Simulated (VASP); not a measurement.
Here is a VASP 6.6.1 calculation.

Contents of INCAR:

```
SYSTEM = BiB
PREC     = Accurate       ! precision mode
ENCUT    = 500            ! plane-wave cutoff, eV
EDIFF    = 1E-6           ! SCF threshold, eV
ISMEAR   = -1             ! smearing method
SIGMA    = 0.02           ! smearing width, eV
LREAL    = .FALSE.        ! projectors in reciprocal space
LASPH    = .TRUE.         ! aspherical terms in the spheres
NELM     = 120            ! most SCF steps
ALGO     = Normal         ! electronic algorithm
ISIF     = 2              ! what is computed and relaxed
LWAVE    = .FALSE.        ! write WAVECAR
LCHARG   = .FALSE.        ! write CHGCAR
GGA      = CA             ! functional
NBANDS   = 16             ! bands
GGA_COMPAT= .FALSE.
```

Contents of KPOINTS:

```
Automatic mesh
0
G
  4 4 4
  0 0 0
```

Contents of POSCAR:

```
BiB
1.0
    0.0000000000      2.6268329274      2.6268329274
    2.6268329274      0.0000000000      2.6268329274
    2.6268329274      2.6268329274      0.0000000000
B Bi
1 1
Direct
    0.0000000000      0.0000000000      0.0000000000
    0.5000000000      0.5000000000      0.5000000000
```

Potentials or basis: VASP PAW LDA potentials, release 64 (B, Bi_d).

Run with:

```console
$ cat potpaw_LDA.64/B/POTCAR potpaw_LDA.64/Bi_d/POTCAR > POTCAR
$ mpirun -np 1 vasp_std > vasp.out
```

Problem. Estimate the band gap on the k mesh.

Solution. Zero (bands 9 and 10 overlap by 3.99 eV).

Problem. Predict the pressure.

Solution. -2.1 GPa.

Caveat: the k points lie up to 0.52 Å⁻¹ apart, too coarse for converged energies and pressures of a metal; the structure was generated, so it needn't be the stable form of BiB; spin-orbit coupling is left out, which moves the levels of the heavy elements.

Time and hardware: the LDA single point behind this (2 atoms in its input) took 4 s (wall time) on one MPI rank of Intel Xeon 8481C. The host was shared, so the time is rough.
